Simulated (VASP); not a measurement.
A run of VASP 6.6.1 is set up as follows.

INCAR

```
SYSTEM = CsBr
PREC = Accurate ; ENCUT = 500
EDIFF = 1E-6 ; ISMEAR = -1
SIGMA = 0.05 ; LREAL = .FALSE.
LASPH = .TRUE. ; NELM = 120
ALGO = Normal ; ISIF = 2
LWAVE = .FALSE. ; LCHARG = .FALSE.
GGA = CA ; NBANDS = 15
GGA_COMPAT = .FALSE.
```

File KPOINTS:

```
Automatic mesh
0
G
  6 6 6
  0 0 0
```

Contents of POSCAR:

```
CsBr
1.0
    4.2965903236      0.0000000000      0.0000000000
    0.0000000000      4.2965903236      0.0000000000
    0.0000000000      0.0000000000      4.2965903236
Cs Br
1 1
Direct
    0.0000000000      0.0000000000      0.0000000000
    0.5000000000      0.5000000000      0.5000000000
```

Potentials or basis: VASP PAW LDA potentials, release 64 (Cs_sv, Br).

The run is started by

```sh
$ cat potpaw_LDA.64/Cs_sv/POTCAR potpaw_LDA.64/Br/POTCAR > POTCAR
$ mpirun -np 1 vasp_std > vasp.out
```

Q: Estimate the pressure.

A: -1.7 GPa.

Q: What does it give for the band gap on the k mesh?

A: 4.12 eV.

Caveat: spin-orbit coupling is left out, which moves the levels of the heavy elements.

Time and hardware: the LDA single point behind this (2 atoms in its input) took 21 s of wall time on one MPI rank of Intel Xeon Platinum 8259CL (Skylake/Cascade Lake). The host was shared, so the time is rough.
